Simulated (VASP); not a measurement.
Wanted: the native input for a VASP 6.6.1 run.

| Quantity | Value |
| --- | --- |
| Task | relaxation of cell and atoms |
| Functional | PBE |
| Potentials or basis | VASP PAW PBE potentials, release 64 (Zn, O) |
| Cutoff | 600 eV |
| k mesh | 6 × 6 × 4 |
| Occupations | gaussian, width 0.1 eV |
| Spin | no spin polarisation |
| Dipole correction | no |
| Further INCAR settings | ALGO = Normal; EDIFF = 1e-07; IBRION = 2; EDIFFG = -0.04; NSW = 90; ISIF = 3 |

The structure of ZnO lies in POSCAR:

```
ZnO
1.0
    3.2373509400      0.0000000000      0.0000000000
   -1.6186754700      2.8036282100      0.0000000000
    0.0000000000      0.0000000000      5.2220611600
Zn O
2 2
Direct
    0.6666666900      0.3333333400      0.5005917000
    0.3333333400      0.6666666900      0.0005917000
    0.6666666900      0.3333333400      0.8797183000
    0.3333333400      0.6666666900      0.3797183000
```

One way to write it, as run:

INCAR

```
PREC = Accurate
ENCUT = 600
EDIFF = 1E-7
ISMEAR = 0
SIGMA = 0.1
LREAL = False
LASPH = True
NELM = 120
ALGO = Normal
ISIF = 3
LWAVE = False
LCHARG = False
GGA = PE
IBRION = 2
NSW = 90
EDIFFG = -0.04
GGA_COMPAT = False
NELMIN = 4
```

KPOINTS

```
regular mesh
0
Gamma
  6 6 4
```

Potentials or basis: VASP PAW PBE potentials, release 64 (Zn, O).

Run with:

```bash
$ cat potpaw_PBE.64/Zn/POTCAR potpaw_PBE.64/O/POTCAR > POTCAR
$ mpirun -np 1 vasp_std > vasp.out
```

It gave:

```yaml
Relaxed_volume: 12.40 Å³/atom
Relaxed_cell: a = 3.286 Å, b = 3.286 Å, c = 5.301 Å, α = 90.00°, β = 90.00°, γ = 120.00°
Space_group_after_relaxing_to_0.1_Å: P6_3mc (No. 186)
Energy_gained_by_relaxing: 10.5 meV/atom
Ionic_steps: 3
Pressure_after_relaxing: 0.0 GPa
Band_gap_on_the_k_mesh: 0.72 eV
```

Caveat: semilocal functionals underestimate gaps, and a narrow one can read as zero.

It took 79 s on 1 thread of Intel Xeon 8481C, with other jobs on the host, peak memory 0.19 GiB.
